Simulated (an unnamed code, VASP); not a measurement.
# AlAs in VASP and in the unnamed code

INCAR

```
SYSTEM = AlAs
ALGO = Normal
EDIFF = 1E-7
EDIFFG = -0.002
ENCUT = 450
GGA = PS
GGA_COMPAT = .FALSE.
IBRION = 2
ISIF = 2
ISMEAR = 0
LASPH = .TRUE.
LCHARG = .FALSE.
LREAL = .FALSE.
LWAVE = .FALSE.
NELM = 120
NELMIN = 4
NSW = 60
PREC = Accurate
SIGMA = 0.02
```

The input KPOINTS:

```
k-points
0
G
  8 8 8
  0 0 0
```

Contents of POSCAR:

```
AlAs
1.0
    0.0144556625      2.8512163492      2.8231936349
    2.8512163492      0.0144556625      2.8231936349
    2.8656720117      2.8656720117      0.0000000000
Al As
1 1
Direct
    0.0008041922      0.0008041922     -0.0008041922
    0.2491958078      0.2491958078      0.2508041922
```

Input for the unnamed code:

```yaml
crystal:
  lattice:
    - [0.0144556625, 2.8512163492, 2.8231936349]
    - [2.8512163492, 0.0144556625, 2.8231936349]
    - [2.8656720117, 2.8656720117, 0.0]
  atoms:
    - { symbol: Al, position: [0.0008041922, 0.0008041922, -0.0008041922] }
    - { symbol: As, position: [0.2491958078, 0.2491958078, 0.2508041922] }
basis:
  ecutwfc: 420
kpoints:
  mp_grid: { grid: [8, 8, 8] }
hamiltonian:
  xc: pbesol
  pseudopotentials: { kind: paw }
scf:
  occupations: { method: gaussian, width: 0.02 }
output:
  forces: true
  stress: true
  eigenvalues: true
relax:
  adjacent_minimum: "off"
  f_tol: 0.002
  max_steps: 40
```

Change from the starting cell: strained cell.

Alike in both runs: task relaxation of the atoms; functional PBEsol; k mesh 8 × 8 × 8; occupations gaussian, width 0.02 eV; no spin polarisation.

|  | VASP | unnamed code |
| --- | --- | --- |
| version | VASP 6.6.1 | unnamed code |
| potentials or method | VASP PAW PBE potentials, release 64 (Al, As) | scalar-relativistic, plane waves, PAW |
| plane-wave cutoff (eV) | 450 | 420 |
| valence electrons in the cell | 8 | 18 |

The unnamed code gave:

```
gap on the k mesh at the Fermi level, each at its own relaxed structure (eV) : 1.28
```

Estimate VASP's values.

gap on the k mesh at the Fermi level, each at its own relaxed structure (eV): 1.27.

VASP's potentials were made for PBE, not for PBEsol. VASP's potentials hold 8 valence electrons a cell and the unnamed code's 18, so a difference there can come from the potentials and not from the codes. The unnamed code's warnings: stress scf threshold loose.

Time and hardware:

|  | VASP | unnamed code |
| --- | --- | --- |
| wall time | not given | 4.8 s |
| run on | 1 core | 2 threads |
| processor | virtual AMD Turin | Intel Xeon at 2.3 GHz |
| launch command | `mpirun -np 1 vasp_std > vasp.out` | `dft run input.yaml --threads 2 --pin off --max-ram 6144MiB --backend cpu --events-out ev --progress --plain --runs-dir out` |

Each time is that of a single run on a host shared with other jobs, which can slow it. The unnamed code's time covers its whole relaxation, of 2 steps. The unnamed code was a development build. These times show the scale of the cost.
